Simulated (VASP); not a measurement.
Input of a VASP 6.6.1 run:

Contents of INCAR:

```
PREC = Accurate
ENCUT = 500
EDIFF = 1E-6
ISMEAR = -1
SIGMA = 0.05
LREAL = False
LASPH = True
NELM = 120
ALGO = Normal
ISIF = 2
LWAVE = False
LCHARG = True
LELF = True
LVHAR = True
NBANDS = 12
GGA_COMPAT = False
```

KPOINTS

```
regular mesh
0
Gamma
  18 18 18
```

File POSCAR:

```
Nb
1.0
    0.0000000000      2.0130774157      2.0130774157
    2.0130774157      0.0000000000      2.0130774157
    2.0130774157      2.0130774157      0.0000000000
Nb
1
Direct
    0.0000000000      0.0000000000      0.0000000000
```

Potentials or basis: VASP PAW LDA potentials, release 64 (Nb_sv).

Run with:

```console
$ cat potpaw_LDA.64/Nb_sv/POTCAR > POTCAR
$ mpirun -np 1 vasp_std > vasp.out
```

Estimate the pressure.

17.4 GPa.

What does it give for the band gap on the k mesh?

Zero (an odd number of electrons rules out a gap without spin polarisation).

Caveat: the cell stands under pressure.

Run time: the LDA single point behind this needed 24 s of wall time on one MPI rank of Intel Xeon 8481C. The host was shared, so the time is rough.
